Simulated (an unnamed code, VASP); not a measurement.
# Two plane-wave programs on Li

```
CELL_PARAMETERS angstrom
4.45444 0.00000 0.00000
0.00000 4.45444 0.00000
0.00000 0.00000 4.45444
ATOMIC_POSITIONS crystal
Li 0.87457 0.12543 0.62543
Li 0.37457 0.37457 0.37457
Li 0.12543 0.62543 0.87457
Li 0.62543 0.87457 0.12543
```

Alike in both runs: task relaxation of cell and atoms; functional r2SCAN; k mesh 5 × 5 × 5; occupations methfessel-paxton of order 1, width 0.05 eV; no spin polarisation.

|  | VASP | unnamed code |
| --- | --- | --- |
| version | VASP 6.6.1 | unnamed code |
| potentials or method | VASP PAW PBE potentials, release 64 (Li_sv), cutoff 1100 eV | plane waves, PAW |
| valence electrons in the cell | 12 | 12 |

The unnamed code gave:

```
relaxed volume (Å³/atom)                                                      : 20.99
relaxed length of the cell vector where the two differ most in proportion (Å) : 4.379
```

Question: What did VASP give for the same quantities?

Answer: Relaxed volume (Å³/atom): 22.10; relaxed length of the cell vector where the two differ most in proportion (Å): 4.454.

VASP's potentials were made for PBE, not for r2SCAN.

Noted on VASP's run: the relaxation stopped at its first step, so nothing moved.
